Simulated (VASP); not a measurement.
A run of VASP 6.6.1 is set up as follows.

File INCAR:

```
SYSTEM = AlRu
ALGO = Normal ; EDIFF = 1E-6
ENCUT = 520 ; GGA = PE
ISIF = 2 ; ISMEAR = -1
LASPH = .True. ; LCHARG = .False.
LREAL = Auto ; LWAVE = .False.
NBANDS = 82 ; NELM = 80
PREC = Accurate ; SIGMA = 0.1551
```

The input KPOINTS:

```
Automatic mesh
0
Gamma
  2 2 2
  0.5 0.5 0.5
```

The input POSCAR:

```
AlRu
1.0
    6.1005474391      0.0000000000      0.0000000000
    0.0000000000     -6.1005474391      0.0000000000
    0.0000000000      0.0000000000     -6.1005474391
Al Ru
8 8
Direct
   -0.0269036511      0.4906566222      0.5271697388
    0.0298835476      0.4959705715     -0.0325365882
    0.0108852526     -0.0179434716      0.4340372772
    0.0119290934      0.0354666531      0.0230266220
    0.5335047440      0.5095636139      0.5077011581
    0.4821054224      0.5341702581     -0.0655180546
    0.5258500212     -0.0091113135      0.4370819220
    0.4852113732      0.0208379660      0.0013318477
    0.2619207564      0.2625011962      0.2796640821
    0.2590283931      0.2536092073      0.7078269685
    0.2672120849      0.7411566003      0.2083193374
    0.2346771358      0.7746172040      0.7332261645
    0.7166132292      0.2642931665      0.2261152813
    0.7345986643      0.2609116667      0.7499361403
    0.7510086670      0.7067273950      0.1928312191
    0.7779410040      0.7675291516      0.7242153338
```

Potentials or basis: VASP PAW PBE potentials, release 64 (Al, Ru_pv).

Command:

```bash
$ cat potpaw_PBE.64/Al/POTCAR potpaw_PBE.64/Ru_pv/POTCAR > POTCAR
$ mpirun -np 1 vasp_std > vasp.out
```

Q: What does it give for the largest force?

A: 2.345 eV/Å.

Q: What does it give for the pressure?

A: -0.5 GPa.

Stress tensor (GPa, compression positive):
```
-0.53 -0.34  1.32
-0.34 -2.70 -0.44
 1.32 -0.44  1.83
```

Caveat: the k points lie up to 0.51 Å⁻¹ apart; the atoms stand as in a frame of molecular dynamics; forces of over 1 eV/Å act on the atoms, so gaps and moduli don't describe the material at rest.

Time and hardware: the PBE single point behind this (16 atoms in its input) needed 85 s of wall time on one MPI rank of Intel Xeon 6975P-C (Granite Rapids). The host was shared, so the time is rough.
